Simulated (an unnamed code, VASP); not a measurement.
Two plane-wave programs on HfO2

The input POSCAR:

```
HfO2
1.0
    4.8135329900      0.0000000000      0.0000000000
    0.0000000000      4.8135329900      0.0000000000
    0.0000000000      0.0000000000      3.2054154100
Hf O
2 4
Direct
    0.0000000000      0.0000000000      0.0000000000
    0.5000000000      0.5000000000      0.5000000000
    0.2219423269      0.8320320869      0.5405263574
    0.3050448800      0.3050448800      0.0000000000
    0.6949551200      0.6949551200      0.0000000000
    0.8050448800      0.1949551200      0.5000000000
```

File INCAR.step1:

```
ALGO = Normal ; EDIFF = 1E-4
ENCUT = 520 ; GGA = PE
ISMEAR = 0 ; LASPH = True
LCHARG = False ; LREAL = False
LWAVE = True ; NBANDS = 31
NELM = 60 ; PREC = Accurate
SIGMA = 0.05
```

The input INCAR.step2:

```
ALGO = Normal ; EDIFF = 1E-6
ENCUT = 520 ; ISIF = 2
ISMEAR = 0 ; ISTART = 1
LASPH = True ; LCHARG = True
LELF = True ; LMIXTAU = True
LREAL = False ; LVHAR = True
LWAVE = False ; METAGGA = R2SCAN
NBANDS = 31 ; NELM = 60
PREC = Accurate ; SIGMA = 0.05
```

File KPOINTS:

```
k-points
0
Gamma
  6 6 8
```

Input for the unnamed code:

```yaml
crystal:
  lattice:
    - [4.81353299, 0.0, 0.0]
    - [0.0, 4.81353299, 0.0]
    - [0.0, 0.0, 3.20541541]
  atoms:
    - { symbol: Hf, position: [0.0, 0.0, 0.0] }
    - { symbol: Hf, position: [0.5, 0.5, 0.5] }
    - { symbol: O, position: [0.2219423269, 0.8320320869, 0.5405263574] }
    - { symbol: O, position: [0.30504488, 0.30504488, 0.0] }
    - { symbol: O, position: [0.69495512, 0.69495512, 0.0] }
    - { symbol: O, position: [0.80504488, 0.19495512, 0.5] }
basis:
  ecutwfc: 500
kpoints:
  mp_grid: { grid: [6, 6, 8] }
hamiltonian:
  xc: r2scan
scf:
  occupations: { method: gaussian, width: 0.05 }
output:
  forces: true
  stress: true
  eigenvalues: true
```

Alike in both runs: task single point; functional r2SCAN; k mesh 6 × 6 × 8; occupations gaussian, width 0.05 eV; no spin polarisation.

|  | VASP | unnamed code |
| --- | --- | --- |
| version | VASP 6.6.1 | unnamed code |
| potentials or method | VASP PAW PBE potentials, release 64 (Hf_pv, O) | scalar-relativistic, plane waves, PAW |
| plane-wave cutoff (eV) | 520 | 500 |
| valence electrons in the cell | 44 | 76 |

```tsv
	VASP	unnamed code	unnamed code less VASP
gap on the k mesh at the Fermi level (eV)	4.54	4.60	+0.060
least direct gap on the mesh (eV)	4.54	4.60	+0.060
pressure (GPa)	0.6	3.8	+3.21
traceless stress, the component that is largest in VASP (GPa)	-2.26	-2.40	-0.141
rms of the force components (eV/Å)	0.474	0.475	+0.0019
```

VASP's potentials were made for PBE, not for r2SCAN. Atom by atom the forces differ by 0.031 eV/Å (rms over components). The functional is the same, so the differences come from potentials, cutoffs and numerics. VASP's potentials hold 44 valence electrons a cell and the unnamed code's 76, so a difference there can come from the potentials and not from the codes.

Neither program's run includes spin-orbit coupling.

Time and hardware:

|  | unnamed code | VASP |
| --- | --- | --- |
| wall time | 17 s | not given |
| run on | 2 threads | 1 core |
| processor | AMD EPYC 9R45 (Zen 5) | Intel Xeon Platinum 8259CL (Skylake/Cascade Lake) |
| launch command | `dft run input.yaml --threads 2 --pin off --max-ram 5120MiB --backend cpu --events-out ev --progress --plain --runs-dir out` | `mpirun -np 1 vasp_std > vasp.out` |

Each time is that of a single run on a host shared with other jobs, which can slow it. A run may also have computed things that aren't shown. The unnamed code was a development build. These times show the scale of the cost.
